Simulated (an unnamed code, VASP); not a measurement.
Two plane-wave programs on Pt

```xyz
2
Lattice="1.9454 1.9454 0.0000 -1.9454 1.9454 0.0000 0.0000 0.0000 3.8907" Properties=species:S:1:pos:R:3 pbc="T T T"
Pt    0.0000    0.0000    0.0000
Pt    0.0000    1.9454    1.9454
```

Change from the starting cell: equal strain along all axes, cell held, atoms relaxed: -2.0 %.

Alike in both runs: task single point; functional PBE; k mesh 18 × 18 × 14; occupations gaussian, width 0.1 eV; no spin polarisation.

```csv
,VASP,unnamed code
version,VASP 6.6.1,unnamed code
potentials or method,"VASP PAW PBE potentials, release 64 (Pt)","scalar-relativistic, plane waves, PAW"
plane-wave cutoff (eV),520,420
valence electrons in the cell,20,36
```

```tsv
	VASP	unnamed code	unnamed code less VASP
gap on the k mesh at the Fermi level (eV)	none	none	-
pressure (GPa)	17.2	17.7	+0.54
```

A gap of «none» marks a metal or a gap that the smearing closes. VASP's potentials hold 20 valence electrons a cell and the unnamed code's 36, so a difference there can come from the potentials and not from the codes.

Spin-orbit coupling is off throughout.

Time and hardware:

- unnamed code: 11 s of wall time on 1 thread of an Arm Neoverse V2, started by `dft run input.yaml --threads 1 --pin off --max-ram 2560MiB --backend cpu --events-out ev --progress --plain --runs-dir out`.

Each run was timed once on a host shared with other jobs, which can slow it. A time includes anything else that the run computed. The unnamed code was a development build. These times show the scale of the cost.
